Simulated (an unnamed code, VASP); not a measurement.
# HfTe2 in VASP and in the unnamed code

Contents of INCAR:

```
SYSTEM = HfTe2
PREC = Accurate ; ENCUT = 400
EDIFF = 1E-6 ; ISMEAR = 0
SIGMA = 0.05 ; LREAL = .False.
LASPH = .True. ; NELM = 120
ALGO = Normal ; ISIF = 2
LWAVE = .False. ; LCHARG = .False.
LDIPOL = .True. ; IDIPOL = 3
DIPOL = 0.5 0.5 0.258 ; GGA = PE
IVDW = 12 ; NBANDS = 56
GGA_COMPAT = .False. ; NELMDL = -8
```

KPOINTS

```
regular mesh
0
Gamma
  6 6 1
  0 0 0
```

File POSCAR:

```
HfTe2
1.0
    7.7310350705     -0.0000000001      0.0000000000
   -3.8655175352      6.6952727686      0.0000000000
    0.0000000000      0.0000000000     22.6591257849
Hf Te
4 8
Direct
    0.0000000000      0.0000000000      0.2583754973
    0.0000000000      0.5000000000      0.2583754973
    0.5000000000      0.0000000000      0.2583754973
    0.5000000000      0.5000000000      0.2583754973
    0.1666666667      0.3333333333      0.3402216775
    0.1666666667      0.8333333333      0.3402216775
    0.6666666667      0.3333333333      0.3402216775
    0.6666666667      0.8333333333      0.3402216775
    0.1666666667      0.3333333333      0.1765293171
    0.1666666667      0.8333333333      0.1765293171
    0.6666666667      0.3333333333      0.1765293171
    0.6666666667      0.8333333333      0.1765293171
```

Input for the unnamed code:

```yaml
crystal:
  lattice:
    - [7.7310348379, -1.0e-10, 0.0]
    - [-3.8655174189, 6.6952725672, 0.0]
    - [0.0, 0.0, 22.6591258876]
  atoms:
    - { symbol: Hf, position: [0.0, 0.0, 0.2583754984] }
    - { symbol: Hf, position: [0.0, 0.5, 0.2583754984] }
    - { symbol: Hf, position: [0.5, 0.0, 0.2583754984] }
    - { symbol: Hf, position: [0.5, 0.5, 0.2583754984] }
    - { symbol: Te, position: [0.1666666667, 0.3333333333, 0.3402216805] }
    - { symbol: Te, position: [0.1666666667, 0.8333333333, 0.3402216805] }
    - { symbol: Te, position: [0.6666666667, 0.3333333333, 0.3402216805] }
    - { symbol: Te, position: [0.6666666667, 0.8333333333, 0.3402216805] }
    - { symbol: Te, position: [0.1666666667, 0.3333333333, 0.1765293163] }
    - { symbol: Te, position: [0.1666666667, 0.8333333333, 0.1765293163] }
    - { symbol: Te, position: [0.6666666667, 0.3333333333, 0.1765293163] }
    - { symbol: Te, position: [0.6666666667, 0.8333333333, 0.1765293163] }
basis:
  ecutwfc: 420
kpoints:
  mp_grid: { grid: [6, 6, 1] }
hamiltonian:
  xc: pbe
  pseudopotentials: { kind: paw, paw: { folder: soft_1 } }
  dispersion: d3bj
scf:
  occupations: { method: gaussian, width: 0.05 }
output:
  forces: true
  eigenvalues: true
efield:
  axis: 3
  dipole_correction: true
  ramp_width: 0.04
```

Alike in both runs: task single point; functional PBE; dispersion D3(BJ); k mesh 6 × 6 × 1; occupations gaussian, width 0.05 eV; no spin polarisation.

|  | VASP | unnamed code |
| --- | --- | --- |
| version | VASP 6.6.1 | unnamed code |
| potentials or method | VASP PAW PBE potentials, release 64 (Hf_pv, Te), cutoff 400 eV | scalar-relativistic, plane waves, PAW |
| valence electrons in the cell | 88 | 232 |

The unnamed code gave:

```
gap on the k mesh at the Fermi level (eV) : 0.24
least direct gap on the mesh (eV)         : 0.26
rms of the force components (eV/Å)        : 0.000
```

Estimate VASP's values.

gap on the k mesh at the Fermi level (eV): 0.25; least direct gap on the mesh (eV): 0.26; rms of the force components (eV/Å): 0.009.

Atom by atom the forces differ by 0.009 eV/Å (rms over components). VASP's potentials hold 88 valence electrons a cell and the unnamed code's 232, so a difference there can come from the potentials and not from the codes.

Neither program's run includes spin-orbit coupling.

How long it took:

- unnamed code: 107 s of wall time on 2 threads of an Arm Neoverse V1, started by `dft run input.yaml --threads 2 --pin off --max-ram 6144MiB --backend cpu --events-out ev --progress --plain --runs-dir out`.

Each time is that of a single run on a host shared with other jobs, which can slow it. A run may also have computed things that aren't shown. The unnamed code was a development build. These times show the scale of the cost.
